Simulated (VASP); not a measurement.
## TePt: single point with r2SCAN+U

Crystal: TePt.

```xyz
2
Lattice="3.5592 0.0000 0.0000 0.0000 3.5592 0.0000 0.0000 0.0000 3.5592" Properties=species:S:1:pos:R:3 pbc="T T T"
Pt    0.0000    0.0000    0.0000
Te    1.7796    1.7796    1.7796
```

```
Program             : VASP 6.6.1
Task                : single point
Functional          : r2SCAN
Potentials or basis : VASP PAW PBE potentials, release 64 (Pt, Te)
Cutoff              : 550 eV
k mesh              : 8 × 8 × 8
Occupations         : fermi-dirac, width 0.05 eV
Spin                : no spin polarisation
Hubbard terms       : Pt d U = 2.0 eV
```

```yaml
Pressure: -11.8 GPa
Band_gap_on_the_k_mesh: zero (bands 8 and 9 overlap by 3.24 eV)
```

Levels at points of the mesh, in eV from the Fermi level:
| k point | band 6 | band 7 | band 8 | band 9 | band 10 | band 11 |
| --- | --- | --- | --- | --- | --- | --- |
| (0.00, 0.00, 0.00) | -2.48 | -1.26 | -1.26 | -1.26 | 0.43 | 7.08 |
| (0.50, 0.00, 0.00) | -2.42 | -1.93 | 1.98 | 1.98 | 4.95 | 5.29 |
| (0.50, 0.50, 0.00) | -3.02 | -2.11 | -2.00 | -0.36 | 0.59 | 8.66 |
| (0.50, 0.50, 0.50) | -1.97 | 0.83 | 0.83 | 0.83 | 1.83 | 1.83 |

Eigenvalues of the final occupation matrices:
| site | spin | trace | eigenvalues |
| --- | --- | --- | --- |
| site 1 d | 1 | 4.20 | 0.81 0.81 0.81 0.89 0.89 |
| site 1 d | 2 | 4.20 | 0.81 0.81 0.81 0.89 0.89 |

Wall time 76 s on 1 thread of Intel Xeon 8481C, with other jobs on the host, peak memory 0.18 GiB.

Caveat: the cell stands under tension; the PAW data sets were made with another functional, which shifts forces and pressure a little; spin-orbit coupling is left out, which moves the levels of the heavy elements; U without spin polarisation on a metal has little footing; the U is typed as a test and isn't derived for this compound.
